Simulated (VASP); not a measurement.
A run of VASP 6.6.1 is set up as follows.

INCAR

```
  PREC = Accurate
  ENCUT = 600
  EDIFF = 1E-6
  ISMEAR = 0
  SIGMA = 0.1
  LREAL = False
  LASPH = True
  NELM = 100
  ALGO = Normal
  ISIF = 3
  LWAVE = False
  LCHARG = False
  GGA = PE
  IBRION = 2
  NSW = 100
  EDIFFG = -0.015
```

File KPOINTS:

```
Automatic mesh
0
Gamma
  6 6 6
```

Contents of POSCAR:

```
B3P
1.0
   -2.7768180360      2.8187735554      0.0255046774
    2.7430996993      2.7850552186      0.0480677957
    1.3697186793     -1.4703311215     -4.7357902325
B P
6 2
Direct
   -0.0205575765      0.4991579489     -0.0224493870
    0.4881875975      0.9968396059      0.0067653131
    0.5117305661      0.2698298794      0.5094766661
   -0.0279676055      0.7393603266      0.4902643141
    0.0006673918      0.2464735879      0.5048353668
    0.5031008432      0.7537991222      0.4974600774
    1.0398051992     -0.0068597450      1.0144428574
    0.5050335842      0.5013992741     -0.0007952079
```

Potentials or basis: VASP PAW PBE potentials, release 64 (B, P).

Run with:

```bash
$ cat potpaw_PBE.64/B/POTCAR potpaw_PBE.64/P/POTCAR > POTCAR
$ mpirun -np 1 vasp_std > vasp.out
```

(1) Estimate the space group after relaxing (to 0.1 Å).

(2) Estimate the relaxed cell.

(3) What does it give for the band gap on the k mesh?

## Answers

(1) P2_1 (No. 4).

(2) a = 5.271 Å, b = 3.123 Å, c = 7.082 Å, α = 104.63°, β = 137.85°, γ = 90.10°.

(3) zero (bands 14 and 15 overlap by 1.29 eV).

Caveat: a cell axis changed by over 15 % at a fixed basis, so the end point is rough.

Timing: the PBE cell relaxation behind this (8 atoms in its input) needed 68 min of wall time on one MPI rank of Intel Xeon 6975P-C (Granite Rapids). The host was shared with other jobs.
